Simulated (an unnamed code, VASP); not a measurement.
One calculation of MgRh, two programs

```
Mg Rh
1.0
     3.09920    0.00000    0.00000
     0.00000    3.09920    0.00000
     0.00000    0.00000    3.09920
Mg Rh
1 1
Direct
  0.94000 0.94000 0.94000
  0.56000 0.56000 0.56000
```

Change from the starting cell: shortest bond scaled by 0.76, crystal datasets.

Alike in both runs: task electric field gradients; functional LDA; k mesh 10 × 10 × 10; occupations fermi-dirac, width 0.05 eV; no spin polarisation.

|  | VASP | unnamed code |
| --- | --- | --- |
| version | VASP 6.6.1 | unnamed code |
| potentials or method | VASP PAW LDA potentials, release 64 (Mg, Rh_pv), cutoff 520 eV | all-electron PAW with datasets made for the crystal, scalar-relativistic |

VASP gave:

| Quantity | Value |
| --- | --- |
| pressure (GPa) | 14.4 |
| traceless stress, the component that is largest in VASP (GPa) | 17.48 |
| rms of the force components (eV/Å) | 3.916 |
| size of Vzz on the site where it differs most (V/Å²) | 29.8 |

Question: What did the unnamed code give for the same quantities?

Answer: Pressure (GPa): 14.5; traceless stress, the component that is largest in VASP (GPa): 17.30; rms of the force components (eV/Å): 3.872; size of Vzz on the site where it differs most (V/Å²): 34.0.

LDA's correlation is that of Perdew and Zunger in VASP and of Perdew and Wang (1992) in the unnamed code. Atom by atom the forces differ by 0.044 eV/Å (rms over components). The unnamed code ran all-electron here, and VASP with PAW potentials.

How long it took:

|  | VASP | unnamed code |
| --- | --- | --- |
| wall time | not given | 14 s |
| run on | 1 core | 1 thread |
| processor | Intel Xeon 8259CL | Intel Xeon Platinum 8488C (Sapphire Rapids) |
| launch command | `mpirun -np 1 vasp_std > vasp.out` | `dft run input.yaml --threads 1 --pin off --max-ram 2048MiB --backend cpu --events-out ev --progress --plain --runs-dir out` |

Each run was timed once on a host shared with other jobs, which can slow it. A time includes anything else that the run computed. The unnamed code was a development build. These times show the scale of the cost.
